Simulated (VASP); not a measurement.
Here is a VASP 6.6.1 calculation.

File INCAR:

```
SYSTEM = AgCl
  PREC = Accurate
  ENCUT = 520
  EDIFF = 1E-6
  ISMEAR = 0
  SIGMA = 0.05
  LREAL = .FALSE.
  LASPH = .TRUE.
  NELM = 80
  ALGO = Normal
  ISIF = 2
  LWAVE = .FALSE.
  LCHARG = .FALSE.
  GGA = PE
  NBANDS = 46
```

KPOINTS

```
Automatic mesh
0
G
  7 7 3
  0 0 0
```

File POSCAR:

```
AgCl
1.0
   -3.9643020236      0.0000000000     -0.1970743489
    0.0000000000     -3.9680551249      0.0000000000
   -0.5494614165      0.0000000000     11.2102191878
Ag Cl
4 4
Direct
    0.7496524541      0.7500000000      0.1251935818
    0.7496524541      0.7500000000      0.6251935818
    0.2503475459      0.2500000000      0.3748064182
    0.2503475459      0.2500000000      0.8748064182
    0.2500543260      0.2500000000      0.1248551066
    0.2500543260      0.2500000000      0.6248551066
    0.7499456740      0.7500000000      0.3751448934
    0.7499456740      0.7500000000      0.8751448934
```

Potentials or basis: VASP PAW PBE potentials, release 64 (Ag, Cl).

The run is started by

```console
$ cat potpaw_PBE.64/Ag/POTCAR potpaw_PBE.64/Cl/POTCAR > POTCAR
$ mpirun -np 1 vasp_std > vasp.out
```

Problem. What does it give for the band gap on the k mesh?

Solution. 0.95 eV.

Problem. What does it give for the largest force?

Solution. 0.003 eV/Å.

Problem. What does it give for the pressure?

Solution. -0.1 GPa.

Forces in eV/Å, atoms in the order of the input:
```
Ag  -0.002  0.000 -0.001
Ag  -0.002  0.000 -0.001
Ag   0.002  0.000  0.001
Ag   0.002  0.000  0.001
Cl   0.002  0.000  0.003
Cl   0.002  0.000  0.003
Cl  -0.002  0.000 -0.003
Cl  -0.002  0.000 -0.003
```

A k mesh can miss the band edges.

The PBE single point behind this (8 atoms in its input) took 3.7 min (wall time) on one MPI rank of Intel Xeon Platinum 8124M (Skylake/Cascade Lake). The host was shared with other jobs, which can slow a run.
